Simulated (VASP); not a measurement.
The system is Y3NiGe2F3.

```xyz
9
Lattice="3.4204 5.9243 0.0000 -3.4204 5.9243 0.0000 0.0000 0.0000 4.0923" Properties=species:S:1:pos:R:3 pbc="T T T"
F    -1.8689    5.9243    2.0462
F     2.6447    4.5807    2.0462
F    -0.7757    1.3436    2.0462
Y     0.6588    5.9243    0.0000
Y     1.3808    2.3916    0.0000
Y    -2.0396    3.5327    0.0000
Ge    0.0000    3.9496    2.0462
Ge    0.0000    7.8991    2.0462
Ni    0.0000    0.0000    0.0000
```

Base run:

* Program: VASP 6.6.1
* Functional: revPBE
* Potentials or basis: VASP PAW PBE potentials, release 64 (F, Y_sv, Ge_d, Ni)
* Cutoff: 520 eV
* k mesh: 3 × 3 × 5
* Occupations: gaussian, width 0.0531 eV
* Spin: no spin polarisation

Its results: band gap on the k mesh zero (bands 46 and 47 overlap by 0.36 eV); pressure 3.2 GPa; largest force 0.855 eV/Å.

Problem. The run is repeated on the same cell with these changes: functional from revPBE to PBE; further incar settings from ALGO = Normal; EDIFF = 1e-06; NBANDS = 56 to ALGO = Normal; EDIFF = 1e-07; NBANDS = 56. What comes out?

Solution. Band gap on the k mesh zero (bands 46 and 47 overlap by 0.37 eV); pressure 1.2 GPa; largest force 0.896 eV/Å.

Caveats: the run has no spin polarisation; the stress differs along the axes, from -4 to 7 GPa (at least some runs); the PAW data sets were made with another functional, which shifts forces and pressure a little (at least some runs); the stress differs along the axes, from -6 to 5 GPa (at least some runs).

Wall-clock times with 9 atoms in the input: PBE single point, 4.9 min; revPBE single point, 5 min. They ran on one MPI rank of Intel Xeon Platinum 8488C (Sapphire Rapids). Launch command: `mpirun -np 1 vasp_std > vasp.out`. The times give a sense of scale, and aren't a controlled comparison. The hosts were shared, so the times are rough.
